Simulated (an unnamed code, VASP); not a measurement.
# One calculation of TaCuSe3, two programs

File INCAR:

```
SYSTEM = TaCuSe3
PREC     = Accurate       ! precision mode
ENCUT    = 600            ! plane-wave cutoff, eV
EDIFF    = 1E-6           ! SCF threshold, eV
ISMEAR   = 0              ! smearing method
SIGMA    = 0.1            ! smearing width, eV
LREAL    = .FALSE.        ! projectors in reciprocal space
LASPH    = .TRUE.         ! aspherical terms in the spheres
NELM     = 80             ! most SCF steps
ALGO     = Normal         ! electronic algorithm
ISIF     = 3              ! what is computed and relaxed
LWAVE    = .FALSE.        ! write WAVECAR
LCHARG   = .FALSE.        ! write CHGCAR
GGA      = PE             ! functional
IBRION   = 2              ! ionic algorithm
NSW      = 90             ! ionic steps
EDIFFG   = -0.04          ! ionic threshold
```

KPOINTS

```
Automatic mesh
0
G
  4 4 4
  0 0 0
```

POSCAR

```
TaCuSe3
1.0
    4.5067567621      0.0000000000      0.0000000000
    0.0000000000      4.5067567621      0.0000000000
    0.0000000000      0.0000000000      4.5632324108
Ta Cu Se
1 1 3
Direct
    0.0000000000      0.0000000000      0.0000000000
    0.5000000000      0.5000000000      0.5150000000
    0.5000000000      0.5000000000      0.9750000000
    0.0000000000      0.5000000000      0.4850000000
    0.5000000000      0.0000000000      0.4850000000
```

Input for the unnamed code:

```yaml
crystal:
  lattice:
    - [4.5067567621, 0.0, 0.0]
    - [0.0, 4.5067567621, 0.0]
    - [0.0, 0.0, 4.5632324108]
  atoms:
    - { symbol: Ta, position: [0.0, 0.0, 0.0] }
    - { symbol: Cu, position: [0.5, 0.5, 0.515] }
    - { symbol: Se, position: [0.5, 0.5, 0.975] }
    - { symbol: Se, position: [0.0, 0.5, 0.485] }
    - { symbol: Se, position: [0.5, 0.0, 0.485] }
basis:
  ecutwfc: 420
kpoints:
  mp_grid: { grid: [4, 4, 4] }
hamiltonian:
  xc: pbe
scf:
  occupations: { method: gaussian, width: 0.1 }
  lower_state_search: "off"
output:
  forces: true
  stress: true
  eigenvalues: true
relax:
  adjacent_minimum: "off"
  f_tol: 0.04
  max_steps: 70
  cell: { stress_tol: 0.4 }
```

Alike in both runs: task relaxation of cell and atoms; functional PBE; k mesh 4 × 4 × 4; occupations gaussian, width 0.1 eV; no spin polarisation.

```csv
,VASP,unnamed code
version,VASP 6.6.1,unnamed code
potentials or method,"VASP PAW PBE potentials, release 64 (Ta_pv, Cu, Se), cutoff 600 eV","scalar-relativistic, plane waves, PAW"
valence electrons in the cell,40,80
```

```tsv
	VASP	unnamed code	unnamed code less VASP
gap on the k mesh at the Fermi level, each at its own relaxed structure (eV)	none	none	-
relaxed volume (Å³/atom)	22.48	22.40	-0.085
relaxed length of the cell vector where the two differ most in proportion (Å)	4.125	4.119	-0.0061
```

A gap of «none» marks a metal or a gap that the smearing closes. VASP's potentials hold 40 valence electrons a cell and the unnamed code's 80, so a difference there can come from the potentials and not from the codes.

Spin-orbit coupling is off throughout. Noted on VASP's run: the volume moved by over 15 %.

Run times:

|  | unnamed code | VASP |
| --- | --- | --- |
| wall time | 210 s | not given |
| run on | 1 thread | 1 core |
| processor | Arm Neoverse V1 | AMD EPYC 7R43 (Zen 3) |
| launch command | `dft run input.yaml --threads 1 --pin off --max-ram 2560MiB --backend cpu --events-out ev --progress --plain --runs-dir out` | `mpirun -np 1 vasp_std > vasp.out` |

Each run was timed once on a host shared with other jobs, which can slow it. The unnamed code's time covers its whole relaxation, of 20 steps. The unnamed code was a development build.
